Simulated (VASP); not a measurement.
A run of VASP 6.6.1 is set up as follows.

INCAR

```
SYSTEM = AlN
ALGO     = Normal         ! electronic algorithm
EDIFF    = 1E-6           ! SCF threshold, eV
ENCUT    = 600            ! plane-wave cutoff, eV
GGA      = PE             ! functional
GGA_COMPAT= .False.      
ISIF     = 2              ! what is computed and relaxed
ISMEAR   = 0              ! smearing method
LASPH    = .True.         ! aspherical terms in the spheres
LCHARG   = .False.        ! write CHGCAR
LREAL    = .False.        ! projectors in reciprocal space
LWAVE    = .False.        ! write WAVECAR
NBANDS   = 11             ! bands
NELM     = 120            ! most SCF steps
PREC     = Accurate       ! precision mode
SIGMA    = 0.01           ! smearing width, eV
```

File KPOINTS:

```
k-points
0
Gamma
  10 10 10
  0 0 0
```

POSCAR

```
AlN
1.0
    0.0000000000      2.1848764125      2.1848764125
    2.1848764125      0.0000000000      2.1848764125
    2.1848764125      2.1848764125      0.0000000000
Al N
1 1
Direct
    0.0000000000      0.0000000000      0.0000000000
    0.2500000000      0.2500000000      0.2500000000
```

Potentials or basis: VASP PAW PBE potentials, release 64 (Al, N).

The run is started by

```sh
$ cat potpaw_PBE.64/Al/POTCAR potpaw_PBE.64/N/POTCAR > POTCAR
$ mpirun -np 1 vasp_std > vasp.out
```

(1) What does it give for the band gap on the k mesh?

(2) Estimate the pressure.

## Answers

(1) 3.32 eV (least direct gap 4.19 eV).

(2) 4.2 GPa.

Caveat: the cell stands under pressure; the structure was generated, so it needn't be the stable form of AlN.

Run time: the PBE single point behind this (2 atoms in its input) took 10 s (wall time) on one MPI rank of Intel Xeon 8481C. The host was shared, so the time is rough.
